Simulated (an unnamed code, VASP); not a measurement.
**Rb: VASP beside the unnamed code**

```
Rb
1.0
     5.04656    0.00000    0.00000
    -2.52328    4.37045    0.00000
     0.00000    0.00000   16.65175
Rb
4
Direct
  0.00000 0.00000 0.00000
  0.00000 0.00000 0.50000
  0.33333 0.66667 0.25000
  0.66667 0.33333 0.75000
```

Alike in both runs: task single point; functional BLYP; k mesh 8 × 8 × 3; occupations fermi-dirac, width 0.1 eV; no spin polarisation.

```csv
,VASP,unnamed code
version,VASP 6.6.1,unnamed code
potentials or method,"VASP PAW PBE potentials, release 64 (Rb_sv)","plane waves (420 eV) with PAW, scalar-relativistic"
plane-wave cutoff (eV),520,420
valence electrons in the cell,36,36
```

```tsv
	VASP	unnamed code	unnamed code less VASP
pressure (GPa)	0.1	0.1	0.00
traceless stress, the component that is largest in VASP (GPa)	-0.05	-0.05	0.000
```

VASP's potentials were made for PBE, not for BLYP. With one functional, cell and mesh, what is left measures potentials, basis and numerics.
